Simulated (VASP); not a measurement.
Input of a VASP 6.6.1 run:

INCAR

```
SYSTEM = LaS
ALGO = Normal ; EDIFF = 1E-6
ENCUT = 500 ; GGA_COMPAT = .FALSE.
ISIF = 2 ; ISMEAR = 0
LASPH = .TRUE. ; LCHARG = .FALSE.
LMAXMIX = 6 ; LREAL = .FALSE.
LWAVE = .FALSE. ; NBANDS = 16
NELM = 200 ; PREC = Accurate
SIGMA = 0.1
```

KPOINTS

```
k-points
0
G
  14 14 14
  0 0 0
```

File POSCAR:

```
LaS
1.0
    0.0000000000      2.5954808167      2.5954808167
    2.5954808167      0.0000000000      2.5954808167
    2.5954808167      2.5954808167      0.0000000000
La S
1 1
Direct
    0.0000000000      0.0000000000      0.0000000000
    0.5000000000      0.5000000000      0.5000000000
```

Potentials or basis: VASP PAW LDA potentials, release 64 (La, S).

The run is started by

```console
$ cat potpaw_LDA.64/La/POTCAR potpaw_LDA.64/S/POTCAR > POTCAR
$ mpirun -np 1 vasp_std > vasp.out
```

(1) Estimate the band gap on the k mesh.

(2) Predict the pressure.

Results:

(1) zero (an odd number of electrons rules out a gap without spin polarisation).

(2) 59.8 GPa.

Caveat: the cell stands under pressure; spin-orbit coupling is left out, which moves the levels of the heavy elements; an odd number of electrons without spin polarisation forces a metal; a magnetic or distorted state may lie lower.

Cost: the LDA single point behind this (2 atoms in its input) took 71 s on one MPI rank of Intel Xeon (Emerald Rapids). The host was shared with other jobs.
